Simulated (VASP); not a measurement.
Write the native input for VASP 6.6.1 that does the following.

```
Task                   : single point
Functional             : PBEsol
Potentials or basis    : VASP PAW PBE potentials, release 64 (La)
Cutoff                 : 520 eV
k mesh                 : 12 × 12 × 4
Occupations            : gaussian, width 0.15 eV
Spin                   : no spin polarisation
Dipole correction      : no
Further INCAR settings : ALGO = Fast; EDIFF = 1e-06; NBANDS = 30
```

The structure of La lies in POSCAR:

```
La
1.0
    3.5148000000      0.0000000000      0.0000000000
   -1.7574000000      3.0439060892      0.0000000000
    0.0000000000      0.0000000000     10.8677000000
La
4
Direct
    0.0000000000      0.0000000000      0.0000000000
    0.0000000000      0.0000000000      0.5000000000
    0.3333333333      0.6666666667      0.2500000000
    0.6666666667      0.3333333333      0.7500000000
```

These files were run (other wordings do the same):

INCAR

```
  PREC = Accurate
  ENCUT = 520
  EDIFF = 1E-6
  ISMEAR = 0
  SIGMA = 0.15
  LREAL = False
  LASPH = True
  NELM = 100
  ALGO = Fast
  ISIF = 2
  LWAVE = False
  LCHARG = False
  GGA = PS
  NBANDS = 30
```

KPOINTS

```
Automatic mesh
0
Gamma
  12 12 4
```

Potentials or basis: VASP PAW PBE potentials, release 64 (La).

Run with:

```console
$ cat potpaw_PBE.64/La/POTCAR > POTCAR
$ mpirun -np 1 vasp_std > vasp.out
```

Results of the run:

* Pressure: 5.4 GPa
* Band gap on the k mesh: zero (bands 22 and 23 overlap by 1.24 eV)

Caveat: the cell stands under pressure; the PAW data sets were made with another functional, which shifts forces and pressure a little; spin-orbit coupling is left out, which moves the levels of the heavy elements.

Run time: 14 min on 1 thread of Intel(R) Xeon(R) 6975P-C (Granite Rapids), on a shared host, peak memory 0.37 GiB.
